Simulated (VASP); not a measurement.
# BiTeI in VASP: single point with PBE

Aim: the single point of BiTeI with PBE.

All numbers are computed with VASP 6.6.1; they aren't measurements. Logs are shortened: lines on timing, memory, paths and dates and some standing lists are left out, and cuts for length are marked.

## (1) The cell of the first run

The cell holds a slab with vacuum, 3 atoms: a = 4.402 Å, b = 4.402 Å, c = 30.795 Å, α = 90.00°, β = 90.00°, γ = 120.00°.

## (2) Single point, PBE, non-collinear spin, zero start, spin-orbit coupling

INCAR reads:

```
SYSTEM = BiTeI
PREC = Accurate
ENCUT = 400
EDIFF = 1E-6
ISMEAR = 0
SIGMA = 0.01
LREAL = .FALSE.
LASPH = .TRUE.
NELM = 200
ALGO = Normal
ISIF = 2
LWAVE = .FALSE.
LCHARG = .FALSE.
LNONCOLLINEAR = .TRUE.
MAGMOM = 0 0 0 0 0 0 0 0 0
LORBIT = 11
LSORBIT = .TRUE.
GGA_COMPAT = .FALSE.
LORBMOM = .TRUE.
LDIPOL = .TRUE.
IDIPOL = 3
DIPOL = 0.5 0.5 0.292
GGA = PE
NBANDS = 41
NELMDL = -8
```

KPOINTS reads:

```
Automatic mesh
0
G
  6 6 1
  0 0 0
```

POSCAR reads:

```
BiTeI
1.0
    4.4018413670      0.0000000000      0.0000000000
   -2.2009206835      3.8121064472      0.0000000000
    0.0000000000      0.0000000000     30.7952756536
Bi Te I
1 1 1
Direct
    0.0000000000      0.0000000000      0.2962930924
    0.3333333333      0.6666666667      0.3512277684
    0.6666666667      0.3333333333      0.2292369997
```

Potentials or basis: VASP PAW PBE potentials, release 64 (Bi_d, Te, I).

Started as:

```console
$ cat potpaw_PBE.64/Bi_d/POTCAR potpaw_PBE.64/Te/POTCAR potpaw_PBE.64/I/POTCAR > POTCAR
$ mpirun -np 1 vasp_ncl > vasp.out
```

OUTCAR:

```text
SYSTEM = BiTeI
   PREC = Accurate
   ENCUT = 400
   EDIFF = 1E-6
   ISMEAR = 0
   LREAL = .FALSE.
   LASPH = .TRUE.
   NELM = 200
   ISIF = 2
   LNONCOLLINEAR = .TRUE.
   LORBIT = 11
   LSORBIT = .TRUE.
   GGA = PE
   NELMDL = -8

 ion  position               nearest neighbor table
   1  0.000  0.000  0.296-   2 3.05   2 3.05   2 3.05   3 3.27   3 3.27   3 3.27
   2  0.333  0.667  0.351-   1 3.05   1 3.05   1 3.05
   3  0.667  0.333  0.229-   1 3.27   1 3.27   1 3.27

  LATTYP: Found a hexagonal cell.
 ALAT       =     4.4018413670
 C/A-ratio  =     6.9959985120

  Lattice vectors:

 A1 = (   4.4018413670,   0.0000000000,   0.0000000000)
 A2 = (  -2.2009206835,   3.8121064472,   0.0000000000)
 A3 = (   0.0000000000,   0.0000000000,  30.7952756536)

Analysis of symmetry for initial positions (statically):
=====================================================================
 Subroutine PRICEL returns:
 Original cell was already a primitive cell.

 Routine SETGRP: Setting up the symmetry group for a
 hexagonal supercell.

 Subroutine GETGRP returns: Found  6 space group operations
 (whereof  6 operations were pure point group operations)
 out of a pool of 24 trial point group operations.

The static configuration has the point symmetry C_3v.

Analysis of symmetry for dynamics (positions and initial velocities):
=====================================================================
 Subroutine PRICEL returns:
 Original cell was already a primitive cell.

 Routine SETGRP: Setting up the symmetry group for a
 hexagonal supercell.

 Subroutine GETGRP returns: Found  6 space group operations
 (whereof  6 operations were pure point group operations)
 out of a pool of 24 trial point group operations.

The dynamic configuration has the point symmetry C_3v.

Analysis of structural, dynamic, and magnetic symmetry:
=====================================================================
 Subroutine PRICEL returns:
 Original cell was already a primitive cell.

 Routine SETGRP: Setting up the symmetry group for a
 hexagonal supercell.

 Subroutine GETGRP returns: Found  6 space group operations
 (whereof  6 operations were pure point group operations)
 out of a pool of 24 trial point group operations.

The overall configuration has the point symmetry C_3v.

 Subroutine INISYM returns: Found  6 space group operations
 (whereof  6 operations are pure point group operations),
 and found     1 'primitive' translations

----------------------------------------------------------------------------------------

                                     Primitive cell

  volume of cell :     516.7536

  direct lattice vectors                    reciprocal lattice vectors
     4.401841367  0.000000000  0.000000000     0.227177655  0.131161080  0.000000000
    -2.200920684  3.812106447  0.000000000     0.000000000  0.262322161  0.000000000
     0.000000000  0.000000000 30.795275654     0.000000000  0.000000000  0.032472513

  length of vectors
     4.401841367  4.401841367 30.795275654     0.262322161  0.262322161  0.032472513

  position of ions in fractional coordinates (direct lattice)
     0.000000000  0.000000000  0.296293092
     0.333333333  0.666666667  0.351227768
     0.666666667  0.333333333  0.229237000

  ion indices of the primitive-cell ions
   primitive index   ion index
                 1           1
                 2           2
                 3           3

----------------------------------------------------------------------------------------

 KPOINTS: Automatic mesh

Automatic generation of k-mesh.
 Grid dimensions read from file:
 generate k-points for:    6    6    1

 Generating k-lattice:

  Cartesian coordinates                     Fractional coordinates (reciprocal lattice)
[... 87 lines left out ...]
 number of electron      28.0000017 magnetization       0.0000000     -0.0000000     -0.0000000

 dipolmoment           0.000000      0.000000     -0.041131 electrons x Angstroem

 Free energy of the ion-electron system (eV)
  ---------------------------------------------------
  ext. energy  EPLUGINS =         0.00000000
  ---------------------------------------------------
  free energy    TOTEN  =       -10.55413930 eV

  energy without entropy =      -10.55413930  energy(sigma->0) =      -10.55413930

 E-fermi :  -3.4953     XC(G=0):  -2.2885

 val. band max:       -3.5535307602   @ k =  -0.1667  -0.0000   0.0000
 cond. band min:      -2.7473358955   @ k =   0.0000   0.0000   0.0000
 fundamental gap:      0.8061948647
 Fermi energy:        -3.4953114953

 k-point     1 :       0.0000    0.0000    0.0000
  band No.  band energies     occupation
      1     -27.6774      1.00000
      2     -27.6774      1.00000
      3     -27.6746      1.00000
      4     -27.6746      1.00000
      5     -24.7121      1.00000
      6     -24.7121      1.00000
[... 419 lines left out ...]
     39       3.5238      0.00000
     40       3.5935      0.00000
 [bands above 40 left out]

------------------------ aborting loop because EDIFF is reached ----------------------------------------

 vacuum level on the upper side and lower side of the slab       (xc-potential included)        -0.216         0.219

  FORCE on cell =-STRESS in cart. coord.  units (eV):
  Direction    XX          YY          ZZ          XY          YZ          ZX
  --------------------------------------------------------------------------------------
  -------------------------------------------------------------------------------------
  Total        0.6172020      0.6172020      0.6551582     -0.0000000     -0.0000000      0.0000000
  in kB        1.9136142      1.9136142      2.0312964     -0.0000000     -0.0000000      0.0000000
  external PRESSURE =       1.9528416 kB  Pullay stress =       0.0000000 kB

 VOLUME and BASIS-vectors are now :
 -----------------------------------------------------------------------------
  energy-cutoff  :      400.00
  volume of cell :      516.75
      direct lattice vectors                 reciprocal lattice vectors
     4.401841367  0.000000000  0.000000000     0.227177655  0.131161080  0.000000000
    -2.200920684  3.812106447  0.000000000     0.000000000  0.262322161  0.000000000
     0.000000000  0.000000000 30.795275654     0.000000000  0.000000000  0.032472513

 POSITION                                       TOTAL-FORCE (eV/Angst)
 -----------------------------------------------------------------------------------
      0.00000      0.00000      9.12443        -0.000000     -0.000000     -0.106537
     -0.00000      2.54140     10.81616         0.000000      0.000000      0.242093
      2.20092      1.27070      7.05942        -0.000000      0.000000     -0.135557
 -----------------------------------------------------------------------------------
    total drift:                                0.000000     -0.000000      0.000979

  FREE ENERGIE OF THE ION-ELECTRON SYSTEM (eV)
  ---------------------------------------------------
  free  energy   TOTEN  =       -10.5541392961 eV

  energy  without entropy=      -10.5541392961  energy(sigma->0) =      -10.55413930

 vacuum level on the upper side and lower side of the slab         1.932         2.375

 orbital moment (x)

 # of ion     p       d       tot
 ----------------------------------------
  1         0.000   0.000   0.000
  2         0.000   0.000   0.000
  3         0.000   0.000   0.000
 ----------------------------------------
            0.000   0.000   0.000

 orbital moment (y)

 # of ion     p       d       tot
 ----------------------------------------
  1         0.000   0.000   0.000
  2        -0.000   0.000  -0.000
  3        -0.000  -0.000  -0.000
 ----------------------------------------
           -0.000   0.000  -0.000

 orbital moment (z)

 # of ion     p       d       tot
 ----------------------------------------
  1         0.000   0.000   0.000
  2         0.000  -0.000  -0.000
  3         0.000   0.000   0.000
 ----------------------------------------
            0.000   0.000   0.000

 Spin-Orbit-Coupling matrix elements

 Ion:    1  E_soc:     -1.3865136
 l=   1
     0.0000000    -0.1658920    -0.1653567
    -0.1658920     0.0000000    -0.1658920
    -0.1653567    -0.1658920     0.0000000
 l=   2
     0.0000000    -0.0130949     0.0000000    -0.0130949    -0.0523993
    -0.0130949     0.0000000    -0.0391471    -0.0130428    -0.0130949
     0.0000000    -0.0391471     0.0000000    -0.0391471     0.0000000
    -0.0130949    -0.0130428    -0.0391471     0.0000000    -0.0130949
    -0.0523993    -0.0130949     0.0000000    -0.0130949     0.0000000
 l=   3
     0.0000000     0.0000000     0.0000000     0.0000000     0.0000000     0.0000000     0.0000000
     0.0000000     0.0000000     0.0000000     0.0000000     0.0000000     0.0000000     0.0000000
     0.0000000     0.0000000     0.0000000     0.0000000     0.0000000     0.0000000     0.0000000
     0.0000000     0.0000000     0.0000000     0.0000000     0.0000000     0.0000000     0.0000000
[... 29 lines left out ...]
 l=   2
     0.0000000    -0.0000006     0.0000000    -0.0000006     0.0000008
    -0.0000006     0.0000000     0.0000060     0.0000031    -0.0000006
     0.0000000     0.0000060     0.0000000     0.0000060     0.0000000
    -0.0000006     0.0000031     0.0000060     0.0000000    -0.0000006
     0.0000008    -0.0000006     0.0000000    -0.0000006     0.0000000
 l=   3
     0.0000000     0.0000000     0.0000000     0.0000000     0.0000000     0.0000000     0.0000000
     0.0000000     0.0000000     0.0000000     0.0000000     0.0000000     0.0000000     0.0000000
     0.0000000     0.0000000     0.0000000     0.0000000     0.0000000     0.0000000     0.0000000
     0.0000000     0.0000000     0.0000000     0.0000000     0.0000000     0.0000000     0.0000000
     0.0000000     0.0000000     0.0000000     0.0000000     0.0000000     0.0000000     0.0000000
     0.0000000     0.0000000     0.0000000     0.0000000     0.0000000     0.0000000     0.0000000
     0.0000000     0.0000000     0.0000000     0.0000000     0.0000000     0.0000000     0.0000000

 total charge

# of ion       s       p       d       tot
------------------------------------------
    1        1.612   1.090   9.950  12.652
    2        1.393   1.943   0.017   3.354
    3        1.517   2.750   0.012   4.279
--------------------------------------------------
tot          4.522   5.783   9.979  20.285

 magnetization (x)

# of ion       s       p       d       tot
------------------------------------------
    1        0.000   0.000   0.000   0.000
    2        0.000   0.000   0.000   0.000
    3        0.000   0.000  -0.000   0.000
--------------------------------------------------
tot          0.000   0.000  -0.000   0.000

 magnetization (y)

# of ion       s       p       d       tot
------------------------------------------
    1        0.000   0.000   0.000   0.000
    2        0.000   0.000   0.000   0.000
    3        0.000   0.000   0.000   0.000
--------------------------------------------------
tot          0.000   0.000   0.000   0.000

 magnetization (z)

# of ion       s       p       d       tot
------------------------------------------
    1       -0.000  -0.000   0.000  -0.000
    2       -0.000  -0.000   0.000  -0.000
    3        0.000   0.000   0.000   0.000
--------------------------------------------------
tot         -0.000  -0.000   0.000  -0.000
```

Run time: 7 min. Hardware: 1 thread of Intel Xeon 6975P-C (Granite Rapids), shared host; peak memory 1.2 GiB.

Results:

```
Free energy                                           : -10.5541 eV
Largest force                                         : 0.242 eV/Å
Net moment                                            : 0.00 μB per cell
Valence electrons inside the program's atomic spheres : Bi 12.65; Te 3.35; I 4.28
```

Forces on the atoms (eV/Å):
```
Bi   0.000  0.000 -0.107
Te   0.000  0.000  0.242
I    0.000  0.000 -0.136
```

Moments on the atoms (μB; x, y, z):
```
Bi  0.00 0.00 0.00
Te  0.00 0.00 0.00
I   0.00 0.00 0.00
```
